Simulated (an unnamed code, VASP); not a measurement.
## Two plane-wave programs on KCl

INCAR

```
  ALGO = Normal
  EDIFF = 1E-8
  ENCUT = 400
  GGA = PS
  GGA_COMPAT = False
  ISIF = 2
  ISMEAR = -1
  LASPH = True
  LCHARG = False
  LEFG = True
  LREAL = False
  LWAVE = False
  NBANDS = 15
  NELM = 120
  PREC = Accurate
  SIGMA = 0.02
```

Contents of KPOINTS:

```
k-points
0
Gamma
  7 7 7
```

File POSCAR:

```
KCl
1.0
    3.6340000000      0.0000000000      0.0000000000
    0.0000000000      3.6340000000      0.0000000000
    0.0000000000      0.0000000000      3.5976600000
K Cl
1 1
Direct
    0.0000000000      0.0000000000      0.0000000000
    0.5000000000      0.5000000000      0.5000000000
```

Input for the unnamed code:

```yaml
crystal:
  lattice:
    - [3.634, 0.0, 0.0]
    - [0.0, 3.634, 0.0]
    - [0.0, 0.0, 3.59766]
  atoms:
    - { symbol: K, position: [0.0, 0.0, 0.0] }
    - { symbol: Cl, position: [0.5, 0.5, 0.5] }
kpoints:
  mp_grid: { grid: [7, 7, 7] }
scf:
  occupations: { method: fermi_dirac, width: 0.02 }
hamiltonian:
  xc: pbesol
  pseudopotentials: { kind: paw }
output:
  forces: true
  stress: true
  eigenvalues: true
  efg: { contact_densities: true }
  write_density: true
  write_potential: true
  elf: true
  volumetric_format: npy
```

Change from the starting cell: zz strain of -1 %, PAW files.

Alike in both runs: task electric field gradients; functional PBEsol; k mesh 7 × 7 × 7; occupations fermi-dirac, width 0.02 eV; no spin polarisation.

|  | VASP | unnamed code |
| --- | --- | --- |
| version | VASP 6.6.1 | unnamed code |
| potentials or method | VASP PAW PBE potentials, release 64 (K_sv, Cl) | PAW with the unnamed code's default frozen-core files, scalar-relativistic |
| plane-wave cutoff (eV) | 400 | 420 |
| valence electrons in the cell | 16 | 16 |

|  | VASP | unnamed code | unnamed code less VASP |
| --- | --- | --- | --- |
| gap on the k mesh at the Fermi level (eV) | 5.41 | 5.42 | +0.006 |
| pressure (GPa) | 2.7 | 2.6 | -0.11 |
| traceless stress, the component that is largest in VASP (GPa) | 0.35 | 0.35 | +0.001 |
| size of Vzz on the site where it differs most (V/Å²) | 2.6 | 2.7 | +0.08 |

VASP's potentials were made for PBE, not for PBEsol. With one functional, cell and mesh, what is left measures potentials, basis and numerics.

Run times:

- unnamed code: 2.5 s of wall time on 1 thread of an Arm Neoverse V2, started by `dft run input.yaml --threads 1 --pin off --max-ram 3072MiB --backend cpu --events-out ev --progress --plain --runs-dir out`.

Each run was timed once on a host shared with other jobs, which can slow it. A run may also have computed things that aren't shown. The unnamed code was a development build. These times show the scale of the cost.
